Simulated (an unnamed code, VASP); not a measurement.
**Two plane-wave programs on NiO2**

The input INCAR:

```
ALGO = Normal ; EDIFF = 1E-6
ENCUT = 520 ; GGA = PS
ISIF = 2 ; ISMEAR = -1
ISPIN = 2 ; LASPH = T
LCHARG = F ; LMAXMIX = 4
LORBIT = 11 ; LREAL = F
LWAVE = F ; MAGMOM = 1 0 0
NBANDS = 22 ; NELM = 150
PREC = Accurate ; SIGMA = 0.05
```

File KPOINTS:

```
k-points
0
Gamma
  11 11 11
```

POSCAR

```
NiO2
1.0
    1.4205800779      0.8201722904      7.0660723170
   -1.4205800779      0.8201722904      7.0660723170
    0.0000000000     -1.6403445807      7.0660723170
Ni O
1 2
Direct
    0.0000000000      0.0000000000      0.0000000000
    0.3787890000      0.3787890000      0.3787890000
    0.6212110000      0.6212110000      0.6212110000
```

The input input.yaml:

```yaml
crystal:
  lattice:
    - [1.4205800779, 0.8201722904, 7.066072317]
    - [-1.4205800779, 0.8201722904, 7.066072317]
    - [0.0, -1.6403445807, 7.066072317]
  atoms:
    - { symbol: Ni, position: [0.0, 0.0, 0.0], spin: 1.0 }
    - { symbol: O, position: [0.378789, 0.378789, 0.378789] }
    - { symbol: O, position: [0.621211, 0.621211, 0.621211] }
hamiltonian:
  xc: pbesol
  pseudopotentials: { kind: paw }
magnetization:
  spin_polarized: true
kpoints:
  mp_grid: { grid: [11, 11, 11] }
scf:
  occupations: { method: fermi_dirac, width: 0.05 }
output:
  forces: true
  stress: true
  eigenvalues: true
  write_density: true
  write_potential: true
  elf: true
  volumetric_format: npy
```

Alike in both runs: task single point; functional PBEsol; k mesh 11 × 11 × 11; occupations fermi-dirac, width 0.05 eV; collinear spin.

```csv
,VASP,unnamed code
version,VASP 6.6.1,unnamed code
potentials or method,"VASP PAW PBE potentials, release 64 (Ni, O)",unnamed-code PAW
plane-wave cutoff (eV),520,420
valence electrons in the cell,22,30
```

The unnamed code gave:

| Item | Value |
| --- | --- |
| gap on the k mesh at the Fermi level (eV) | 1.19 |
| least direct gap on the mesh (eV) | 1.44 |
| pressure (GPa) | -8.0 |
| traceless stress, the component that is largest in VASP (GPa) | 1.87 |
| rms of the force components (eV/Å) | 0.461 |
| net moment per atom (μB) | 0.00 |

Question: What did VASP give for the same quantities?

Answer: gap on the k mesh at the Fermi level (eV): 1.17; least direct gap on the mesh (eV): 1.42; pressure (GPa): -7.6; traceless stress, the component that is largest in VASP (GPa): 1.69; rms of the force components (eV/Å): 0.434; net moment per atom (μB): 0.00.

VASP's potentials were made for PBE, not for PBEsol. Atom by atom the forces differ by 0.027 eV/Å (rms over components). VASP's potentials hold 22 valence electrons a cell and the unnamed code's 30, so a difference there can come from the potentials and not from the codes.

Noted on the unnamed code's run: odd divisions of the mesh miss points on the zone boundary, where band edges often lie, so the gap on the mesh can be too wide.

Time and hardware:

- unnamed code: 25 s of wall time on 1 thread of an Intel Xeon at 2.3 GHz, started by `dft run input.yaml --threads 1 --pin off --max-ram 3584MiB --backend cpu --events-out ev --progress --plain --runs-dir out`.

Each run was timed once on a shared host, so it is rough. A run may also have computed things that aren't shown. The unnamed code was a development build.
